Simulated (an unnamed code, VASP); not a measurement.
## One calculation of MoSe2, two programs

Contents of INCAR:

```
SYSTEM = MoSe2
PREC = Accurate ; ENCUT = 500
EDIFF = 1E-6 ; ISMEAR = 0
SIGMA = 0.05 ; LREAL = .FALSE.
LASPH = .TRUE. ; NELM = 200
ALGO = Normal ; ISIF = 2
LWAVE = .FALSE. ; LCHARG = .FALSE.
ISPIN = 2 ; MAGMOM = 2 -2 0 0 0 0
LORBIT = 11 ; LMAXMIX = 4
GGA = PS ; NBANDS = 39
GGA_COMPAT = .FALSE.
```

Contents of KPOINTS:

```
Automatic mesh
0
G
  8 8 2
  0 0 0
```

Contents of POSCAR:

```
MoSe2
1.0
    3.2879995700      0.0000000000      0.0000000000
   -1.6439997900      2.8474911600      0.0000000000
    0.0000000000      0.0000000000     12.9000009200
Mo Se
2 4
Direct
    0.3333333333      0.6666666667      0.2500000000
    0.6666666667      0.3333333333      0.7500000000
    0.3333333333      0.6666666667      0.6250000000
    0.6666666667      0.3333333333      0.1250000000
    0.3333333333      0.6666666667      0.8750000000
    0.6666666667      0.3333333333      0.3750000000
```

Input for the unnamed code:

```yaml
crystal:
  lattice:
    - [3.28799957, 0.0, 0.0]
    - [-1.64399979, 2.84749116, 0.0]
    - [0.0, 0.0, 12.90000092]
  atoms:
    - { symbol: Mo, position: [0.3333333333, 0.6666666667, 0.25], spin: 2.0 }
    - { symbol: Mo, position: [0.6666666667, 0.3333333333, 0.75], spin: -2.0 }
    - { symbol: Se, position: [0.3333333333, 0.6666666667, 0.625] }
    - { symbol: Se, position: [0.6666666667, 0.3333333333, 0.125] }
    - { symbol: Se, position: [0.3333333333, 0.6666666667, 0.875] }
    - { symbol: Se, position: [0.6666666667, 0.3333333333, 0.375] }
basis:
  ecutwfc: 420
  ecutrho_ratio: 4
kpoints:
  mp_grid: { grid: [8, 8, 2] }
hamiltonian:
  xc: pbesol
scf:
  occupations: { method: gaussian, width: 0.05 }
  lower_state_search: "off"
  max_iter: 150
output:
  forces: true
  stress: true
  eigenvalues: true
  populations: true
  hubbard: { sites: [{ site: 0, l: d }, { site: 1, l: d }] }
  write_density: true
  write_potential: true
  elf: true
  volumetric_format: npy
magnetization:
  spin_polarized: true
```

Alike in both runs: task single point; functional PBEsol; k mesh 8 × 8 × 2; occupations gaussian, width 0.05 eV; collinear spin.

|  | VASP | unnamed code |
| --- | --- | --- |
| version | VASP 6.6.1 | unnamed code |
| potentials or method | VASP PAW PBE potentials, release 64 (Mo_sv, Se) | scalar-relativistic, plane waves, PAW |
| plane-wave cutoff (eV) | 500 | 420 |
| valence electrons in the cell | 52 | 92 |

The unnamed code gave:

* gap on the k mesh at the Fermi level (eV): 0.90
* least direct gap on the mesh (eV): 1.64
* pressure (GPa): 3.2
* traceless stress, the component that is largest in VASP (GPa): 3.78
* rms of the force components (eV/Å): 0.375
* net moment per atom (μB): 0.00

Q: Which values does VASP return?

A: gap on the k mesh at the Fermi level (eV): 0.90; least direct gap on the mesh (eV): 1.64; pressure (GPa): 3.6; traceless stress, the component that is largest in VASP (GPa): 3.85; rms of the force components (eV/Å): 0.399; net moment per atom (μB): 0.00.

VASP's potentials were made for PBE, not for PBEsol. Atom by atom the forces differ by 0.025 eV/Å (rms over components). VASP's potentials hold 52 valence electrons a cell and the unnamed code's 92, so a difference there can come from the potentials and not from the codes. The unnamed code's warnings: seeded moment not kept.

Run times:

- unnamed code: 22 s of wall time on 4 threads of an Intel Xeon at 2.5 GHz (Skylake/Cascade Lake), started by `dft run input.yaml --threads 4 --pin off --max-ram 6144MiB --backend cpu --events-out ev --progress --plain --runs-dir out`.

Each run was timed once on a shared host, so it is rough. A run may also have computed things that aren't shown. The unnamed code was a development build.
